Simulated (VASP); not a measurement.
# Ba3Sr5O8 (P1) in VASP: relaxation of volume and atoms at fixed shape with PBEsol

Aim: the relaxation of volume and atoms at fixed shape of Ba3Sr5O8 with PBEsol.

Program: VASP 6.6.1. These are calculated values, not measurements. Logs are shortened: lines on timing, memory, paths and dates and some standing lists are left out, and cuts for length are marked.

### 1 The cell of the first run

The typed cell holds 64 atoms: a = 10.525 Å, b = 10.525 Å, c = 10.525 Å, α = 90.00°, β = 90.00°, γ = 90.00°.

### 2 Relaxation of volume and atoms at fixed shape, PBEsol

Contents of INCAR:

```
PREC = Accurate ; ENCUT = 700
EDIFF = 1E-7 ; ISMEAR = -1
SIGMA = 0.05 ; LREAL = Auto
LASPH = True ; NELM = 120
ALGO = Normal ; ISIF = 8
LWAVE = False ; LCHARG = False
GGA = PS ; IBRION = 2
NSW = 100 ; EDIFFG = -0.03
ISYM = -1 ; GGA_COMPAT = False
NELMIN = 4 ; KPAR = 1
```

Contents of KPOINTS:

```
explicit points
1
Reciprocal
  0.25000000   0.25000000   0.25000000 1
```

Contents of POSCAR:

```
Ba3Sr5O8
1.0
   10.5248930000      0.0000000000      0.0000000000
    0.0000000000     10.5248930000      0.0000000000
    0.0000000000      0.0000000000     10.5248930000
O Sr Ba
32 20 12
Direct
    0.2485050000      0.9984740000      0.0018990000
    0.2496440000      0.0017130000      0.5021650000
    0.2458310000      0.5008610000      0.9984060000
    0.2517030000      0.5019840000      0.5014460000
    0.7531270000      0.0034140000      0.0012950000
    0.7514140000      0.0006380000      0.4991600000
    0.7487980000      0.5003870000      0.0007290000
    0.7534610000      0.5013450000      0.4999400000
    0.9951710000      0.2526640000      0.9987230000
    0.0026270000      0.2507210000      0.4999680000
    0.9959160000      0.7491180000      0.9982530000
    0.0028370000      0.7481580000      0.5002990000
    0.4969060000      0.2499020000      0.0005150000
    0.4991650000      0.2492350000      0.5017740000
    0.5003310000      0.7515390000      0.0004600000
    0.4984860000      0.7493210000      0.4999180000
    0.9999360000      0.0017390000      0.2488610000
    0.0019820000      0.0019750000      0.7494490000
    0.9989460000      0.5021640000      0.2499170000
    0.9990490000      0.5009300000      0.7525640000
    0.4994630000      0.9986600000      0.2471660000
    0.4987230000      0.0005440000      0.7476250000
    0.4981140000      0.5003240000      0.2487870000
    0.4989300000      0.5027450000      0.7505360000
    0.2506000000      0.2515320000      0.2473280000
    0.2523120000      0.2492110000      0.7489670000
    0.2524150000      0.7528550000      0.2490890000
    0.2482110000      0.7467580000      0.7509150000
    0.7464160000      0.2507910000      0.2503500000
    0.7495300000      0.2517340000      0.7507220000
    0.7473570000      0.7503440000      0.2541860000
    0.7483930000      0.7510690000      0.7493800000
    0.0008850000      0.0003380000      0.9998850000
    0.9992510000      0.9964100000      0.4982940000
    0.9968750000      0.5009700000      0.0003190000
    0.5001640000      0.9955040000      0.9990600000
    0.5002980000      0.9996250000      0.5000470000
    0.4981820000      0.4985420000      0.4996680000
    0.2487280000      0.2508650000      0.5004860000
    0.2506760000      0.7472040000      0.9993680000
    0.7485080000      0.2482510000      0.9973350000
    0.7533310000      0.7519330000      0.4974500000
    0.2507300000      0.5000740000      0.7529090000
    0.7486050000      0.9976510000      0.2492450000
    0.7501960000      0.0012440000      0.7497750000
    0.7501400000      0.4968190000      0.2508870000
    0.7515150000      0.4986490000      0.7490290000
    0.0016180000      0.2475790000      0.7506340000
    0.9985880000      0.7489320000      0.7505050000
    0.4971960000      0.2476400000      0.7467670000
    0.4984550000      0.7495650000      0.2497360000
    0.5004170000      0.7487620000      0.7501580000
    0.0011210000      0.5013210000      0.5005320000
    0.5041180000      0.5005170000      0.0012020000
    0.2500410000      0.2492270000      0.9956940000
    0.2469140000      0.7502040000      0.4957500000
    0.7476970000      0.2493150000      0.4966580000
    0.7503400000      0.7513610000      0.9976440000
    0.2513570000      0.0009460000      0.2519810000
    0.2482340000      0.9958080000      0.7469560000
    0.2460720000      0.4977410000      0.2510810000
    0.0036170000      0.2495500000      0.2512410000
    0.0000790000      0.7495480000      0.2501470000
    0.4977360000      0.2469250000      0.2502910000
```

Potentials or basis: VASP PAW PBE potentials, release 64 (O, Sr_sv, Ba_sv).

On the command line:

```bash
> cat potpaw_PBE.64/O/POTCAR potpaw_PBE.64/Sr_sv/POTCAR potpaw_PBE.64/Ba_sv/POTCAR > POTCAR
> mpirun -np 4 vasp_std > vasp.out
```

OUTCAR:

```text
PREC = Accurate
   ENCUT = 700
   EDIFF = 1E-7
   ISMEAR = -1
   LREAL = Auto
   LASPH = True
   NELM = 120
   ISIF = 8
   GGA = PS
   IBRION = 2
   NSW = 100
   EDIFFG = -0.03
   ISYM = -1
   NELMIN = 4

 ion  position               nearest neighbor table
   1  0.249  0.998  0.002-  33 2.61  59 2.63  55 2.64  40 2.64  36 2.65  60 2.68
   2  0.250  0.002  0.502-  60 2.58  39 2.62  59 2.63  34 2.64  37 2.64  56 2.65
   3  0.246  0.501  0.998-  43 2.58  40 2.59  35 2.62  55 2.65  61 2.66  54 2.72
   4  0.252  0.502  0.501-  38 2.59  56 2.61  61 2.64  53 2.64  39 2.64  43 2.65
   5  0.753  0.003  0.001-  41 2.58  33 2.61  44 2.61  45 2.65  58 2.65  36 2.66
   6  0.751  0.001  0.499-  34 2.61  57 2.62  42 2.62  44 2.63  45 2.64  37 2.64
[... 76 lines left out ...]
  58  0.750  0.751  0.998-  11 2.58  32 2.61  15 2.63   7 2.64   5 2.65  31 2.70  36 3.68  49 3.69
                            35 3.70  54 3.70  52 3.70  45 3.70  44 3.71  33 3.72  47 3.73  63 3.74
  59  0.251  0.001  0.252-  27 2.61  21 2.61   1 2.63   2 2.63  25 2.64  17 2.65  64 3.66  56 3.68
                            62 3.69  37 3.70  39 3.71  34 3.71  51 3.71  36 3.73  33 3.74  63 3.74
  60  0.248  0.996  0.747-   2 2.58  18 2.59  28 2.62  22 2.64  26 2.67   1 2.68  49 3.70  56 3.70
                            34 3.70  48 3.71  37 3.71  52 3.72  33 3.72  50 3.73  40 3.73  39 3.73
  61  0.246  0.498  0.251-  25 2.59  19 2.60   4 2.64  23 2.65   3 2.66  27 2.69  62 3.65  53 3.68
                            39 3.69  56 3.70  63 3.71  35 3.72  38 3.73  40 3.73  64 3.74  55 3.75
  62  0.004  0.250  0.251-  25 2.60  17 2.61  10 2.62  19 2.66   9 2.66  29 2.71  61 3.65  39 3.68
                            59 3.69  34 3.72  33 3.73  46 3.73  53 3.73  57 3.73  55 3.74  35 3.74
  63  0.000  0.750  0.250-  19 2.60  12 2.63  11 2.65  17 2.65  27 2.66  31 2.66  56 3.66  42 3.68
                            34 3.68  61 3.71  35 3.71  53 3.71  44 3.72  33 3.73  40 3.73  58 3.74
  64  0.498  0.247  0.250-  25 2.60  21 2.61  29 2.62  13 2.63  14 2.65  23 2.67  59 3.66  57 3.69
                            37 3.70  39 3.72  44 3.72  38 3.73  46 3.74  55 3.74  61 3.74  36 3.74

IMPORTANT INFORMATION: All symmetrisations will be switched off!
NOSYMM: (Re-)initialisation of all symmetry stuff for point group C_1.

----------------------------------------------------------------------------------------

                                     Primitive cell

  volume of cell :    1165.8779

  direct lattice vectors                    reciprocal lattice vectors
    10.524893000  0.000000000  0.000000000     0.095012842  0.000000000  0.000000000
     0.000000000 10.524893000  0.000000000     0.000000000  0.095012842  0.000000000
     0.000000000  0.000000000 10.524893000     0.000000000  0.000000000  0.095012842

  length of vectors
    10.524893000 10.524893000 10.524893000     0.095012842  0.095012842  0.095012842

  position of ions in fractional coordinates (direct lattice)
     0.248505000  0.998474000  0.001899000
     0.249644000  0.001713000  0.502165000
     0.245831000  0.500861000  0.998406000
     0.251703000  0.501984000  0.501446000
     0.753127000  0.003414000  0.001295000
     0.751414000  0.000638000  0.499160000
[... 56 lines left out ...]
     0.000079000  0.749548000  0.250147000
     0.497736000  0.246925000  0.250291000

  ion indices of the primitive-cell ions
   primitive index   ion index
                 1           1
                 2           2
                 3           3
                 4           4
                 5           5
                 6           6
[... 56 lines left out ...]
                63          63
                64          64

----------------------------------------------------------------------------------------

 KPOINTS: explicit points

Read explicit list of k-points.

 Found      1 k-points:

 Following reciprocal coordinates:
            Coordinates               Weight
  0.250000  0.250000  0.250000      1.000000
   k-points           NKPTS =      1   k-points in BZ     NKDIM =      1   number of bands    NBANDS=    308
   number of dos      NEDOS =    301   number of ions     NIONS =     64
   total plane-waves  NPLWV = 884736
   dimension x,y,z NGX =    96 NGY =   96 NGZ =   96
[... 30 lines left out ...]
   EFERMI_NEDOS =   21; number of points for ismear=-14 and -15
   IALGO  =     38    algorithm
   IMIX   =      4    mixing-type and parameters
     AMIX     =   0.40;   BMIX     =  1.00
     AMIX_MAG =   1.60;   BMIX_MAG =  1.00
  volume/ion in A,a.u.               =      18.22       122.93
  Fermi-wavevector in a.u.,A,eV,Ry     =   1.244363  2.351505 21.067799  1.548440
  Thomas-Fermi vector in A             =   2.378633
   LORBIT       =      0    0 simple, 1 ext, 2 COOP (PROOUT), +10 PAW based schemes
   GGA     = PS    functional components
   LHFCALC =     F    Hartree Fock is set to
   AEXX    =    0.0000 exact exchange contribution
   IVDW    =     0    specifies the selected vdW correction
   LEPSILON=     F    determine dielectric tensor
   LRPA    =     F    only Hartree local field effects (RPA)
 conjugate gradient relaxation of ions
 non-spin polarized calculation
  energy-cutoff  :      700.00
  volume of cell :     1165.88
 maximum number of plane-waves:     48998
 NGX is ok and might be reduce to    90

--------------------------------------- Ionic step        1  -------------------------------------------

 number of electron     512.0000006 magnetization

 Free energy of the ion-electron system (eV)
  ---------------------------------------------------
  ext. energy  EPLUGINS =         0.00000000
  ---------------------------------------------------
  free energy    TOTEN  =      -398.18328867 eV

  energy without entropy =     -398.18328867  energy(sigma->0) =     -398.18328867

------------------------ aborting loop because EDIFF is reached ----------------------------------------

  FORCE on cell =-STRESS in cart. coord.  units (eV):
  Direction    XX          YY          ZZ          XY          YZ          ZX
  --------------------------------------------------------------------------------------
  -------------------------------------------------------------------------------------
  Total       16.1828708     15.5966246     14.9359963     -0.0510189     -0.2916445     -0.0370978
  in kB       22.2388887     21.4332551     20.5254040     -0.0701114     -0.4007849     -0.0509806
  external PRESSURE =      21.3991826 kB  Pullay stress =       0.0000000 kB
[... 183 lines left out ...]
--------------------------------------- Ionic step        3  -------------------------------------------

 number of electron     512.0000001 magnetization

 E-fermi :   2.7208     XC(G=0):  -9.9994

 val. band max:        1.5049320576   @ k =   0.2500   0.2500   0.2500
 cond. band min:       4.5062017006   @ k =   0.2500   0.2500   0.2500
 fundamental gap:      3.0012696430
 Fermi energy:         2.7208365792

 k-point     1 :       0.2500    0.2500    0.2500
  band No.  band energies     occupation
      1     -31.3895      2.00000
      2     -31.3542      2.00000
      3     -31.3354      2.00000
      4     -31.3158      2.00000
      5     -31.2739      2.00000
      6     -31.2704      2.00000
[... 260 lines left out ...]
    267       5.8250      0.00000
    268       5.8836      0.00000
 [bands above 268 left out]

------------------------ aborting loop because EDIFF is reached ----------------------------------------

  FORCE on cell =-STRESS in cart. coord.  units (eV):
  Direction    XX          YY          ZZ          XY          YZ          ZX
  --------------------------------------------------------------------------------------
  -------------------------------------------------------------------------------------
  Total      -14.0560309    -13.5746128    -14.4549603     -0.4157048     -0.2753209     -0.0258930
  in kB      -18.5405257    -17.9055139    -19.0667311     -0.5483330     -0.3631605     -0.0341540
  external PRESSURE =     -18.5042569 kB  Pullay stress =       0.0000000 kB
[... 79 lines left out ...]
  FREE ENERGIE OF THE ION-ELECTRON SYSTEM (eV)
  ---------------------------------------------------
  free  energy   TOTEN  =      -399.2042360460 eV

  energy  without entropy=     -399.2042360459  energy(sigma->0) =     -399.20423605

[... ionic steps 4 to 10 ...]

--------------------------------------- Ionic step       11  -------------------------------------------

 number of electron     512.0000010 magnetization

------------------------ aborting loop because EDIFF is reached ----------------------------------------
[... 191 lines left out ...]
--------------------------------------- Ionic step       13  -------------------------------------------

 number of electron     512.0000009 magnetization

 Free energy of the ion-electron system (eV)
  ---------------------------------------------------
  ext. energy  EPLUGINS =         0.00000000
  ---------------------------------------------------
  free energy    TOTEN  =      -399.89330925 eV

  energy without entropy =     -399.89330925  energy(sigma->0) =     -399.89330925

 E-fermi :   2.9981     XC(G=0): -10.1172

 val. band max:        1.6698487509   @ k =   0.2500   0.2500   0.2500
 cond. band min:       4.5493294394   @ k =   0.2500   0.2500   0.2500
 fundamental gap:      2.8794806885
 Fermi energy:         2.9980701093

 k-point     1 :       0.2500    0.2500    0.2500
  band No.  band energies     occupation
      1     -30.9870      2.00000
      2     -30.9768      2.00000
      3     -30.9510      2.00000
      4     -30.9477      2.00000
      5     -30.9375      2.00000
      6     -30.9208      2.00000
[... 260 lines left out ...]
    267       5.8968      0.00000
    268       5.9729      0.00000
 [bands above 268 left out]

------------------------ aborting loop because EDIFF is reached ----------------------------------------

  FORCE on cell =-STRESS in cart. coord.  units (eV):
  Direction    XX          YY          ZZ          XY          YZ          ZX
  --------------------------------------------------------------------------------------
  -------------------------------------------------------------------------------------
  Total       -0.1755606      0.2480649     -0.1596897     -0.4484802     -0.2023872      0.0651455
  in kB       -0.2374023      0.3354465     -0.2159409     -0.6064586     -0.2736786      0.0880931
  external PRESSURE =      -0.0392989 kB  Pullay stress =       0.0000000 kB
[... 79 lines left out ...]
  FREE ENERGIE OF THE ION-ELECTRON SYSTEM (eV)
  ---------------------------------------------------
  free  energy   TOTEN  =      -399.8933092468 eV

  energy  without entropy=     -399.8933092468  energy(sigma->0) =     -399.89330925

 reached required accuracy - stopping structural energy minimisation
```

Wall time 2.4 h (4 MPI ranks of Intel Xeon Platinum 8488C (Sapphire Rapids), shared host); peak memory 0.75 GiB.

What came out:

- Free energy: -399.8933 eV
- Relaxed volume: 18.51 Å³/atom
- Relaxed cell: a = 10.582 Å, b = 10.582 Å, c = 10.582 Å, α = 90.00°, β = 90.00°, γ = 90.00°
- Space group after relaxing (to 0.1 Å): P1 (No. 1)
- Energy gained by relaxing: 26.7 meV/atom
- Ionic steps: 13
- Pressure after relaxing: 0.0 GPa
- Largest force after relaxing: 0.029 eV/Å
- Band gap on the k mesh: 2.88 eV

Forces in eV/Å, atoms in the order of the input:
```
O   -0.010 -0.002  0.001
O   -0.001 -0.006 -0.005
O   -0.012  0.000 -0.006
O    0.005  0.002  0.002
O   -0.008 -0.007  0.001
O    0.002  0.004 -0.001
O    0.004 -0.006  0.001
O   -0.004  0.000 -0.015
O    0.003 -0.004 -0.003
O    0.001 -0.003  0.003
O    0.003 -0.013  0.006
O    0.000 -0.007 -0.011
O   -0.001 -0.001  0.018
O    0.002 -0.002  0.000
O    0.002  0.001  0.001
O   -0.008 -0.012 -0.013
O   -0.017 -0.011 -0.003
O   -0.003 -0.003 -0.007
O   -0.005  0.007 -0.024
O    0.006 -0.005 -0.005
O    0.010 -0.005  0.005
O   -0.012  0.004  0.003
O   -0.001  0.009  0.007
O   -0.017 -0.009 -0.011
O    0.009  0.002  0.025
O    0.002  0.007  0.018
O    0.017  0.001 -0.006
O    0.010 -0.001 -0.005
O    0.002 -0.003  0.001
O    0.009 -0.015 -0.013
O    0.002  0.007  0.007
O    0.013  0.006  0.002
Sr  -0.005 -0.010 -0.002
Sr  -0.006  0.015 -0.001
Sr   0.026  0.005 -0.012
Sr  -0.001 -0.003 -0.008
Sr  -0.006 -0.002  0.006
Sr  -0.009  0.015 -0.015
Sr  -0.007  0.008  0.000
Sr  -0.008 -0.003 -0.003
Sr  -0.002 -0.004 -0.003
Sr  -0.014 -0.001 -0.010
Sr  -0.010 -0.005  0.007
Sr  -0.002 -0.006 -0.003
Sr  -0.002  0.006  0.004
Sr  -0.015  0.002 -0.003
Sr   0.002 -0.002  0.002
Sr  -0.002  0.012  0.003
Sr   0.008 -0.005  0.019
Sr   0.004  0.008  0.008
Sr   0.012 -0.012  0.013
Sr  -0.006  0.005  0.000
Ba   0.014 -0.016  0.007
Ba  -0.021 -0.005  0.009
Ba   0.004  0.013 -0.020
Ba   0.017  0.001  0.012
Ba   0.004 -0.003  0.004
Ba   0.009  0.002  0.006
Ba  -0.012  0.002  0.005
Ba  -0.002  0.015  0.013
Ba   0.009  0.007 -0.002
Ba   0.007 -0.005  0.006
Ba   0.011  0.015 -0.014
Ba   0.004  0.013  0.000
```

Step by step:
```csv
step,energy change (eV),largest force (eV/Å),pressure (GPa),volume (Å³)
1,0.0000,1.3639,2.14,1165.88
2,-0.9979,0.6390,-1.33,1207.42
3,-1.0209,0.5456,-1.85,1214.65
4,-1.5027,0.2987,-0.47,1191.66
5,-1.5657,0.2879,0.33,1179.80
6,-1.6389,0.1907,0.09,1182.92
7,-1.6739,0.1795,-0.18,1186.77
8,-1.6952,0.0969,0.16,1182.40
9,-1.6964,0.0731,0.28,1180.92
10,-1.7046,0.0640,-0.11,1186.40
11,-1.7049,0.0629,-0.05,1185.55
12,-1.7085,0.0449,-0.03,1185.22
13,-1.7100,0.0292,0.00,1184.82
```

Levels at points of the mesh, in eV from the valence-band top:
```tsv
k point	band 252	band 253	band 254	band 255	band 256	band 257	band 258	band 259	band 260	band 261
(0.25, 0.25, 0.25)	-0.30	-0.19	-0.07	-0.06	0.00	2.88	2.96	2.97	3.40	3.45
```

Caveat: the PAW data sets were made with another functional, which shifts forces and pressure a little; spin-orbit coupling is left out, which moves the levels of the heavy elements; a shifted mesh leaves out Γ, where band edges can lie. A k mesh can miss the band edges.
